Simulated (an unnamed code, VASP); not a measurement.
# One calculation of KI, two programs

INCAR

```
SYSTEM = KI
PREC     = Accurate       ! precision mode
ENCUT    = 500            ! plane-wave cutoff, eV
EDIFF    = 1E-6           ! SCF threshold, eV
ISMEAR   = 0              ! smearing method
SIGMA    = 0.1            ! smearing width, eV
LREAL    = .FALSE.        ! projectors in reciprocal space
LASPH    = .TRUE.         ! aspherical terms in the spheres
NELM     = 120            ! most SCF steps
ALGO     = Normal         ! electronic algorithm
ISIF     = 2              ! what is computed and relaxed
LWAVE    = .FALSE.        ! write WAVECAR
LCHARG   = .FALSE.        ! write CHGCAR
GGA      = PE             ! functional
NBANDS   = 15             ! bands
GGA_COMPAT= .FALSE.
```

The input KPOINTS:

```
regular mesh
0
G
  4 4 4
  0 0 0
```

POSCAR

```
KI
1.0
    0.0000000000      3.5664317646      3.5664317646
    3.5664317646      0.0000000000      3.5664317646
    3.5664317646      3.5664317646      0.0000000000
K I
1 1
Direct
    0.0000000000      0.0000000000      0.0000000000
    0.5000000000      0.5000000000      0.5000000000
```

Input for the unnamed code:

```yaml
crystal:
  lattice:
    - [0.0, 3.5664317646, 3.5664317646]
    - [3.5664317646, 0.0, 3.5664317646]
    - [3.5664317646, 3.5664317646, 0.0]
  atoms:
    - { symbol: K, position: [0.0, 0.0, 0.0] }
    - { symbol: I, position: [0.5, 0.5, 0.5] }
basis:
  ecutwfc: 420
kpoints:
  mp_grid: { grid: [4, 4, 4] }
hamiltonian:
  xc: pbe
scf:
  occupations: { method: gaussian, width: 0.1 }
output:
  forces: true
  stress: true
  eigenvalues: true
```

Alike in both runs: task single point; functional PBE; k mesh 4 × 4 × 4; occupations gaussian, width 0.1 eV; no spin polarisation.

|  | VASP | unnamed code |
| --- | --- | --- |
| version | VASP 6.6.1 | unnamed code |
| potentials or method | VASP PAW PBE potentials, release 64 (K_sv, I), cutoff 500 eV | scalar-relativistic, plane waves, PAW |
| valence electrons in the cell | 16 | 26 |

```tsv
	VASP	unnamed code	unnamed code less VASP
gap on the k mesh at the Fermi level (eV)	3.90	3.90	+0.004
least direct gap on the mesh (eV)	3.90	3.90	+0.004
pressure (GPa)	0.3	0.2	-0.03
```

VASP's potentials hold 16 valence electrons a cell and the unnamed code's 26, so a difference there can come from the potentials and not from the codes.

Spin-orbit coupling is off throughout.

Time and hardware:

|  | unnamed code | VASP |
| --- | --- | --- |
| wall time | 1 s | not given |
| run on | 1 thread | 1 core |
| processor | Arm Neoverse V2 | Intel Xeon Platinum 8375C (Ice Lake) |
| launch command | `dft run input.yaml --threads 1 --pin off --max-ram 2560MiB --backend cpu --events-out ev --progress --plain --runs-dir out` | `mpirun -np 1 vasp_std > vasp.out` |

Each run was timed once on a host shared with other jobs, which can slow it. A time includes anything else that the run computed. The unnamed code was a development build.
